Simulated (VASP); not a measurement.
Li5Si, 6 atoms in the cell. The cell holds a slab with vacuum, 6 atoms: a = 3.477 Å, b = 3.477 Å, c = 25.954 Å, α = 90.00°, β = 90.00°, γ = 90.00°. 

* Program: VASP 6.6.1
* Task: single point
* Functional: r2SCAN
* Potentials or basis: VASP PAW PBE potentials, release 64 (Li_sv, Si)
* Cutoff: 520 eV
* k mesh: 8 × 8 × 1
* Occupations: gaussian, width 0.1 eV
* Spin: no spin polarisation
* Dipole correction: yes
* Further INCAR settings: ALGO = Normal; EDIFF = 1e-06; NBANDS = 18

Potentials or basis: VASP PAW PBE potentials, release 64 (Li_sv, Si).

The run is started by

```sh
$ cat potpaw_PBE.64/Li_sv/POTCAR potpaw_PBE.64/Si/POTCAR > POTCAR
$ cp INCAR.step1 INCAR
$ mpirun -np 1 vasp_std > vasp.out
$ cp INCAR.step2 INCAR
$ mpirun -np 1 vasp_std > vasp.out
```

Hardware: 1 thread of Intel(R) Xeon(R) 6975P-C (Granite Rapids), on a shared host.

Task: Estimate the wall time of this run.

Result: Run time: 9.3 min on 1 thread of Intel(R) Xeon(R) 6975P-C (Granite Rapids) (shared host), peak memory 0.41 GiB. Counts: k points 15.
